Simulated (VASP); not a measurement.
A run of VASP 6.6.1:

INCAR

```
SYSTEM = Te2Mo
ALGO = Normal ; DIPOL = 0.5 0.5 0.500
EDIFF = 1E-6 ; ENCUT = 400
GGA = PE ; GGA_COMPAT = .FALSE.
IDIPOL = 3 ; ISIF = 2
ISMEAR = 0 ; IVDW = 12
LASPH = .TRUE. ; LCHARG = .FALSE.
LDIPOL = .TRUE. ; LREAL = .FALSE.
LWAVE = .FALSE. ; NBANDS = 20
NELM = 120 ; NELMDL = -8
PREC = Accurate ; SIGMA = 0.02
```

The input KPOINTS:

```
k-points
0
G
  9 9 1
  0 0 0
```

File POSCAR:

```
Te2Mo
1.0
    3.3640000000      0.0000000000      0.0000000000
   -1.6820000000      2.9133094583      0.0000000000
    0.0000000000      0.0000000000     32.0000000000
Mo Te
1 2
Direct
    0.0000000000      0.0000000000      0.5000000000
    0.3333333333      0.6666666667      0.5538125000
    0.3333333333      0.6666666667      0.4461875000
```

Potentials or basis: VASP PAW PBE potentials, release 64 (Mo_sv, Te).

Launch:

```sh
$ cat potpaw_PBE.64/Mo_sv/POTCAR potpaw_PBE.64/Te/POTCAR > POTCAR
$ mpirun -np 1 vasp_std > vasp.out
```

Hardware: 1 thread of Intel Xeon 8481C, on a shared host.

How long does it take, and how much memory?

Wall time 78 s on 1 thread of Intel Xeon 8481C (shared host), peak memory 0.36 GiB. Counts: scf iterations 25, k points 12.
